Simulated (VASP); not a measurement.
Here is a VASP 6.6.1 calculation.

INCAR

```
SYSTEM = AlN
ALGO = Normal ; EDIFF = 1E-6
ENCUT = 520 ; GGA = PE
ISIF = 2 ; ISMEAR = 0
LASPH = .True. ; LCHARG = .False.
LREAL = Auto ; LWAVE = .False.
NBANDS = 51 ; NELM = 60
PREC = Accurate ; SIGMA = 0.02
```

KPOINTS

```
k-points
0
Gamma
  12 12 2
  0 0 0
```

Contents of POSCAR:

```
AlN
1.0
    3.1237223542      0.0000000000      0.0000000000
   -1.5618611771      2.7052229131      0.0000000000
    0.0000000000      0.0000000000     22.7013797156
Al N
9 9
Direct
    0.0000000000      0.0000000000     -0.0003458964
    0.3333333333      0.6666666667      0.1104487071
    0.0000000000      0.0000000000      0.2212491854
    0.6666666667      0.3333333333      0.3330233715
    0.0000000000      0.0000000000      0.4437758690
    0.6666666667      0.3333333333      0.5545755244
    0.3333333333      0.6666666667      0.6663670426
    0.0000000000      0.0000000000      0.7781021221
    0.3333333333      0.6666666667      0.8888570622
    0.0000000000      0.0000000000      0.0836963229
    0.3333333333      0.6666666667      0.1944989317
    0.0000000000      0.0000000000      0.3058032896
    0.6666666667      0.3333333333      0.4170464024
    0.0000000000      0.0000000000      0.5278249961
    0.6666666667      0.3333333333      0.6391379847
    0.3333333333      0.6666666667      0.7509069097
    0.0000000000      0.0000000000      0.8621280760
    0.3333333333      0.6666666667      0.9729040990
```

Potentials or basis: VASP PAW PBE potentials, release 64 (Al, N).

Command:

```sh
$ cat potpaw_PBE.64/Al/POTCAR potpaw_PBE.64/N/POTCAR > POTCAR
$ mpirun -np 1 vasp_std > vasp.out
```

(1) Predict the pressure.

(2) Predict the largest force.

(3) What does it give for the band gap on the k mesh?

Results:

(1) -0.3 GPa.

(2) 0.005 eV/Å.

(3) 3.88 eV (least direct gap 4.00 eV).

The PBE single point behind this (18 atoms in its input) took 4.3 min of wall time on one MPI rank of Intel Xeon Platinum 8559C (Emerald Rapids). The host was shared, so the time is rough.
